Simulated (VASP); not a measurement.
Set up this calculation in VASP 6.6.1, as the native input.

| Item | Value |
| --- | --- |
| Task | single point |
| Functional | PBE |
| Potentials or basis | VASP PAW PBE potentials, release 64 (Hf_pv, Te, Mo_sv) |
| Cutoff | 500 eV |
| k mesh | 3 × 3 × 3 |
| Occupations | gaussian, width 0.2 eV |
| Spin | no spin polarisation |
| Dipole correction | no |
| Further INCAR settings | ALGO = Normal; EDIFF = 1e-06; NBANDS = 36 |

The structure of HfTe5Mo lies in POSCAR:

```
HfTe5Mo
1.0
    8.4585540851      0.0000000000      0.0000000000
    0.0000000000      8.4585540851      0.0000000000
    0.0000000000      0.0000000000      5.0845394642
Hf Te Mo
1 5 1
Direct
    0.5000000000      0.5000000000      0.5000000000
    0.1820357984      0.5000000000      0.5000000000
    0.8179642016      0.5000000000      0.5000000000
    0.5000000000      0.1820357984      0.5000000000
    0.5000000000      0.8179642016      0.5000000000
    0.0000000000      0.0000000000      0.5000000000
    0.0000000000      0.0000000000      0.0000000000
```

The cell was generated, and may not be a known phase.

These files were run (other wordings do the same):

INCAR

```
PREC     = Accurate       # precision mode
ENCUT    = 500            # plane-wave cutoff, eV
EDIFF    = 1E-6           # SCF threshold, eV
ISMEAR   = 0              # smearing method
SIGMA    = 0.2            # smearing width, eV
LREAL    = F              # projectors in reciprocal space
LASPH    = T              # aspherical terms in the spheres
NELM     = 120            # most SCF steps
ALGO     = Normal         # electronic algorithm
ISIF     = 2              # what is computed and relaxed
LWAVE    = F              # write WAVECAR
LCHARG   = F              # write CHGCAR
GGA      = PE             # functional
NBANDS   = 36             # bands
GGA_COMPAT= F
```

KPOINTS

```
regular mesh
0
Gamma
  3 3 3
```

Potentials or basis: VASP PAW PBE potentials, release 64 (Hf_pv, Te, Mo_sv).

Command:

```sh
$ cat potpaw_PBE.64/Hf_pv/POTCAR potpaw_PBE.64/Te/POTCAR potpaw_PBE.64/Mo_sv/POTCAR > POTCAR
$ mpirun -np 1 vasp_std > vasp.out
```

Results of the run:

```
Pressure               : 0.3 GPa
Largest force          : 0.021 eV/Å
Band gap on the k mesh : zero (bands 27 and 28 overlap by 0.21 eV)
```

Caveat: the k points lie up to 0.41 Å⁻¹ apart; spin-orbit coupling is left out, which moves the levels of the heavy elements.

Run time: 3.5 min on 1 thread of AMD EPYC 7R43 64-Core Processor (Zen 3) (shared host), peak memory 0.4 GiB.
